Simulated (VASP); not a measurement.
# HC18N in VASP: notebook, part 2 of 2

VASP 6.6.1. The steps go on from the part before.

## Step 3: Single point, r2SCAN+D3(BJ)

POSCAR

```
HC18N
1.0
    7.3980000000      0.0000000000      0.0000000000
   -3.6990000000      6.4068560000      0.0000000000
    0.0000000000      0.0000000000     11.0000000000
C N H
18 1 1
Direct
   -0.0026921482      0.0092983204      0.0820286364
    0.2169927345      0.1191890375      0.0822437273
   -0.0032724580      0.3417684118      0.0826350000
    0.2173341666      0.4490622233      0.0942731818
   -0.0045182994      0.6765759992      0.0809718182
    0.2155701430      0.7900767553      0.0879582727
    0.3274191057      0.0066489710      0.0853077273
    0.5547855872      0.1203362460      0.0852631818
    0.3277720398      0.3425002841      0.0894143636
    0.5544300826      0.4558252909      0.0893813636
    0.3226114619      0.6741353325      0.1194497273
    0.5596982167      0.7926727243      0.1192205455
    0.6666431717      0.0156237318      0.0877746364
    0.8867447861      0.1222192289      0.0808775455
    0.6652109187      0.3432939651      0.0822670000
    0.8848927024      0.4530849453      0.0821152727
    0.6648797640      0.6728336020      0.0940985455
    0.8854982387      0.7861470587      0.0825438182
    0.4413884273      0.7574370331      0.2335144545
    0.4417030614      0.6489243710      0.2895705455
```

INCAR.step1

```
SYSTEM = HC18N
PREC     = Accurate       ! precision mode
ENCUT    = 520            ! plane-wave cutoff, eV
ISMEAR   = 0              ! smearing method
SIGMA    = 0.05           ! smearing width, eV
LREAL    = Auto         
LASPH    = .True.         ! aspherical terms in the spheres
NELM     = 60             ! most SCF steps
NBANDS   = 55             ! bands
GGA      = PE             ! functional
ALGO     = Normal         ! electronic algorithm
EDIFF    = 1E-4           ! SCF threshold, eV
LWAVE    = .True.         ! write WAVECAR
LCHARG   = .False.        ! write CHGCAR
```

INCAR.step2

```
SYSTEM = HC18N
PREC     = Accurate       ! precision mode
ENCUT    = 520            ! plane-wave cutoff, eV
EDIFF    = 1E-6           ! SCF threshold, eV
ISMEAR   = 0              ! smearing method
SIGMA    = 0.05           ! smearing width, eV
LREAL    = Auto         
LASPH    = .True.         ! aspherical terms in the spheres
NELM     = 60             ! most SCF steps
ALGO     = Normal         ! electronic algorithm
ISIF     = 2              ! what is computed and relaxed
LWAVE    = .False.        ! write WAVECAR
LCHARG   = .True.         ! write CHGCAR
METAGGA  = R2SCAN         ! meta-GGA
LMIXTAU  = .True.       
IVDW     = 12             ! dispersion correction
VDW_S6   = 1.0          
VDW_S8   = 0.78981345   
VDW_A1   = 0.49484001   
VDW_A2   = 5.73083694   
LELF     = .True.         ! ELF
LVHAR    = .True.       
NBANDS   = 55             ! bands
ISTART   = 1
```

KPOINTS

```
Automatic mesh
0
Gamma
  2 2 1
  0 0 0
```

Potentials or basis: VASP PAW PBE potentials, release 64 (C, N, H).

Started as:

```
> cat potpaw_PBE.64/C/POTCAR potpaw_PBE.64/N/POTCAR potpaw_PBE.64/H/POTCAR > POTCAR
> cp INCAR.step1 INCAR
> mpirun -np 1 vasp_std > vasp.out
> cp INCAR.step2 INCAR
> mpirun -np 1 vasp_std > vasp.out
```

OUTCAR:

```text
SYSTEM = HC18N
   PREC = Accurate
   ENCUT = 520
   EDIFF = 1E-6
   ISMEAR = 0
   LREAL = Auto
   LASPH = .True.
   NELM = 60
   ISIF = 2
   METAGGA = R2SCAN
   IVDW = 12
   ISTART = 1
 IVDW          = 12

 ion  position               nearest neighbor table
   1  0.997  0.009  0.082-   2 1.41  18 1.43  14 1.43
   2  0.217  0.119  0.082-   1 1.41   7 1.43   9 1.43
   3  0.997  0.342  0.083-  14 1.41   4 1.42  16 1.43
[... 451 lines left out ...]
  -------------------------------------------------------------------------------------
  Total       0.92657    -0.57982    -0.66449     1.31533    -1.00163     0.57556
  in kB       2.84733    -1.78177    -2.04197     4.04198    -3.07799     1.76868
  external pressure =       -0.33 kB  Pullay stress =        0.00 kB

 VOLUME and BASIS-vectors are now :
 -----------------------------------------------------------------------------
  energy-cutoff  :      520.00
  volume of cell :      521.38
      direct lattice vectors                 reciprocal lattice vectors
     7.398000000  0.000000000  0.000000000     0.135171668  0.078041398  0.000000000
    -3.699000000  6.406856000  0.000000000     0.000000000  0.156082796  0.000000000
     0.000000000  0.000000000 11.000000000     0.000000000  0.000000000  0.090909091

 POSITION                                       TOTAL-FORCE (eV/Angst)
 -----------------------------------------------------------------------------------
      7.34369      0.05957      0.90232        -0.019513      0.026091      0.019116
      1.16443      0.76363      0.90468        -0.012385      0.032545      0.005363
      6.10959      2.18966      0.90899        -0.009818      0.030162      0.022938
     -0.05324      2.87708      1.03700        -0.009608      0.047501      0.031317
      4.86192      4.33472      0.89069        -0.009949      0.009961      0.011678
     -1.32771      5.06191      0.96754         0.001392      0.009849     -0.004926
[... 12 lines left out ...]
      0.46363      4.85279      2.56866        -0.030398      0.054879      0.168799
      0.86735      4.15756      3.18528         0.280445     -0.494371     -0.293525
 -----------------------------------------------------------------------------------
    total drift:                                0.000439      0.012855     -0.010563

  FREE ENERGIE OF THE ION-ELECTRON SYSTEM (eV)
  ---------------------------------------------------
  free  energy   TOTEN  =      -189.0322945281 eV

  energy  without entropy=     -189.0322880697  energy(sigma->0) =     -189.03229130
```

OUTCAR.step1:

```text
SYSTEM = HC18N
   PREC = Accurate
   ENCUT = 520
   ISMEAR = 0
   LREAL = Auto
   LASPH = .True.
[... 476 lines left out ...]
     -1.32771      5.06191      0.96754         0.038897     -0.059707     -0.025719
[... 12 lines left out ...]
      0.46363      4.85279      2.56866        -0.118002      0.206511      0.244289
      0.86735      4.15756      3.18528         0.356568     -0.624688     -0.085807
 -----------------------------------------------------------------------------------
    total drift:                                0.000247      0.011591     -0.009028

  FREE ENERGIE OF THE ION-ELECTRON SYSTEM (eV)
  ---------------------------------------------------
  free  energy   TOTEN  =      -175.0442329969 eV

  energy  without entropy=     -175.0442119955  energy(sigma->0) =     -175.04422250
```

OSZICAR.step1:

```text
N       E                     dE             d eps       ncg     rms          rms(c)
DAV:   1     0.628217024172E+03    0.62822E+03   -0.32235E+04   440   0.114E+03
DAV:   2    -0.912568972154E+02   -0.71947E+03   -0.68584E+03   656   0.279E+02
DAV:   3    -0.184645287457E+03   -0.93388E+02   -0.92778E+02   560   0.104E+02
DAV:   4    -0.187200457394E+03   -0.25552E+01   -0.25486E+01   592   0.206E+01
DAV:   5    -0.187265459438E+03   -0.65002E-01   -0.64946E-01   640   0.286E+00    0.199E+01
DAV:   6    -0.178362453114E+03    0.89030E+01   -0.95069E+00   521   0.112E+01    0.115E+01
DAV:   7    -0.175170532236E+03    0.31919E+01   -0.86984E+00   552   0.106E+01    0.346E+00
DAV:   8    -0.175108056442E+03    0.62476E-01   -0.51134E-01   560   0.278E+00    0.137E+00
DAV:   9    -0.175058010690E+03    0.50046E-01   -0.54700E-02   546   0.124E+00    0.324E-01
DAV:  10    -0.175045797939E+03    0.12213E-01   -0.12071E-02   560   0.568E-01    0.226E-01
DAV:  11    -0.175028366425E+03    0.17432E-01   -0.28507E-02   528   0.664E-01    0.205E-01
DAV:  12    -0.175024025919E+03    0.43405E-02   -0.66033E-03   461   0.372E-01    0.107E-01
DAV:  13    -0.175031714510E+03   -0.76886E-02   -0.27008E-03   484   0.186E-01    0.580E-02
DAV:  14    -0.175036798865E+03   -0.50844E-02   -0.52196E-04   483   0.900E-02    0.336E-02
DAV:  15    -0.175042314116E+03   -0.55153E-02   -0.71741E-04   429   0.813E-02    0.147E-02
DAV:  16    -0.175043663676E+03   -0.13496E-02   -0.10785E-04   393   0.338E-02    0.873E-03
DAV:  17    -0.175044175668E+03   -0.51199E-03   -0.71858E-05   333   0.216E-02    0.315E-03
DAV:  18    -0.175044232997E+03   -0.57329E-04   -0.90154E-06   329   0.100E-02
   1 F= -.17504423E+03 E0= -.17504422E+03  d E =-.210013E-04
```

Run time: 8.8 min. Hardware: 1 thread of Intel Xeon Platinum 8488C (Sapphire Rapids), shared host; peak memory 0.68 GiB.

Results:

```
Free energy                : -189.0323 eV
Largest force              : 0.640 eV/Å
Band gap on the k mesh     : 0.28 eV
Dispersion energy per atom : -0.034 eV
```

Forces on the atoms (eV/Å):
```
C   -0.020  0.026  0.019
C   -0.012  0.033  0.005
C   -0.010  0.030  0.023
C   -0.010  0.048  0.031
C   -0.010  0.010  0.012
C    0.001  0.010 -0.005
C   -0.007  0.042  0.004
C   -0.032  0.022  0.002
C   -0.005  0.016  0.034
C   -0.015  0.009  0.033
C   -0.063  0.000 -0.066
C    0.022  0.049 -0.048
C   -0.008  0.010 -0.008
C   -0.011  0.012  0.012
C   -0.025  0.023  0.011
C   -0.003  0.023  0.023
C   -0.025  0.039  0.029
C   -0.018  0.039  0.015
N   -0.030  0.055  0.169
H    0.280 -0.494 -0.294
```

Caveat: the k points lie up to 0.49 Å⁻¹ apart; there is no dipole correction, which matters where the two faces differ; semilocal functionals underestimate gaps, and a narrow one can read as zero; the PAW data sets were made with another functional, which shifts forces and pressure a little.

## Step 4: Single point, r2SCAN+D3(BJ)

POSCAR

```
HC18N
1.0
    7.3980000000      0.0000000000      0.0000000000
   -3.6990000000      6.4068560000      0.0000000000
    0.0000000000      0.0000000000     11.0000000000
C N H
18 1 1
Direct
   -0.0032926827      0.0042026854      0.0813471818
    0.2163969211      0.1139822715      0.0817050909
   -0.0042088015      0.3364875065      0.0816018182
    0.2162779116      0.4433492808      0.0930169091
   -0.0052364325      0.6714541423      0.0803829091
    0.2144388213      0.7847162477      0.0882574545
    0.3267035529      0.0014052134      0.0856932727
    0.5540832372      0.1151140278      0.0856422727
    0.3271129800      0.3373451815      0.0881890000
    0.5536676821      0.4506227391      0.0881575455
    0.3204683700      0.6676507167      0.1205547273
    0.5604485257      0.7876477948      0.1201810000
    0.6663400301      0.0106816822      0.0880095455
    0.8860472286      0.1171068930      0.0802624545
    0.6643876755      0.3379791898      0.0817640909
    0.8840745791      0.4478798962      0.0814629091
    0.6645144112      0.6674673194      0.0928065455
    0.8850183551      0.7810929417      0.0814981818
    0.4408439705      0.7533732614      0.2296750909
    0.4415685081      0.6865709172      0.3088829091
```

INCAR.step1

```
PREC = Accurate
ENCUT = 520
ISMEAR = 0
SIGMA = 0.05
LREAL = Auto
LASPH = T
NELM = 100
NBANDS = 55
GGA = PE
ALGO = Normal
EDIFF = 1E-4
LWAVE = T
LCHARG = F
```

INCAR.step2

```
PREC = Accurate
ENCUT = 520
EDIFF = 1E-6
ISMEAR = 0
SIGMA = 0.05
LREAL = Auto
LASPH = T
NELM = 100
ALGO = Normal
ISIF = 2
LWAVE = F
LCHARG = T
METAGGA = R2SCAN
LMIXTAU = T
IVDW = 12
VDW_S6 = 1.0
VDW_S8 = 0.78981345
VDW_A1 = 0.49484001
VDW_A2 = 5.73083694
LELF = T
LVHAR = T
NBANDS = 55
ISTART = 1
```

KPOINTS

```
regular mesh
0
Gamma
  2 2 1
```

Started as:

```
> cat potpaw_PBE.64/C/POTCAR potpaw_PBE.64/N/POTCAR potpaw_PBE.64/H/POTCAR > POTCAR
> cp INCAR.step1 INCAR
> mpirun -np 1 vasp_std > vasp.out
> cp INCAR.step2 INCAR
> mpirun -np 1 vasp_std > vasp.out
```

It took 11 min on 1 thread of Intel Xeon Platinum 8488C (Sapphire Rapids), shared host; peak memory 0.67 GiB.

It converged, with:

- Free energy: -188.6330 eV
- Largest force: 1.246 eV/Å
- Band gap on the k mesh: 0.26 eV
- Dispersion energy per atom: -0.034 eV

Forces on the atoms (eV/Å):
```
C   -0.008  0.003  0.004
C    0.001  0.010 -0.008
C   -0.005  0.041  0.042
C    0.014  0.067  0.131
C   -0.023  0.008 -0.014
C   -0.005 -0.001 -0.081
C   -0.003  0.025 -0.050
C   -0.021  0.006 -0.045
C    0.019  0.014  0.063
C   -0.019 -0.009  0.067
C   -0.069  0.015 -0.060
C    0.006  0.076 -0.026
C    0.014  0.011 -0.096
C    0.000  0.014 -0.017
C   -0.007  0.004 -0.006
C    0.002  0.018  0.002
C   -0.060  0.018  0.126
C   -0.026  0.022  0.037
N   -0.408  0.708  0.242
H    0.598 -1.049 -0.310
```

Levels at points of the mesh, in eV from the valence-band top:
```tsv
k point	band 35	band 36	band 37	band 38	band 39	band 40	band 41	band 42	band 43	band 44
(0.00, 0.00, 0.00)	-3.34	-3.19	-2.15	-1.00	0.00	0.26	1.40	3.46	3.67	4.89
(0.50, 0.00, 0.00)	-2.79	-2.70	-2.57	-1.84	-1.00	0.76	2.33	2.76	3.17	3.97
(0.00, 0.50, 0.00)	-2.87	-2.67	-2.48	-1.99	-1.58	1.60	2.28	2.77	2.79	4.19
(0.50, 0.50, 0.00)	-2.87	-2.67	-2.48	-1.99	-1.58	1.60	2.28	2.77	2.79	4.19
```

Caveat: the k points lie up to 0.49 Å⁻¹ apart; there is no dipole correction, which matters where the two faces differ; semilocal functionals underestimate gaps, and a narrow one can read as zero; the PAW data sets were made with another functional, which shifts forces and pressure a little.

## Step 5: Summary

```csv
cell,gap on the mesh (eV),largest force (eV/Å)
"as given, atomic positions A",0.29,0.11
"as given, atomic positions B",0.28,0.64
"as given, atomic positions C",0.26,1.25
```

Alike in all rows: task single point; level r2SCAN+D3(BJ); potentials or basis VASP PAW PBE potentials, release 64 (C, N, H); no spin polarisation; k mesh 2 × 2 × 1; cutoff (eV) 520; smearing gaussian 0.05 eV.

Caveats: all runs use coarse meshes; there is no dipole correction, which matters where the two faces differ; semilocal functionals underestimate gaps, and a narrow one can read as zero; the PAW data sets were made with another functional, which shifts forces and pressure a little.

Absolute energies hang on the potentials; compare differences alone.
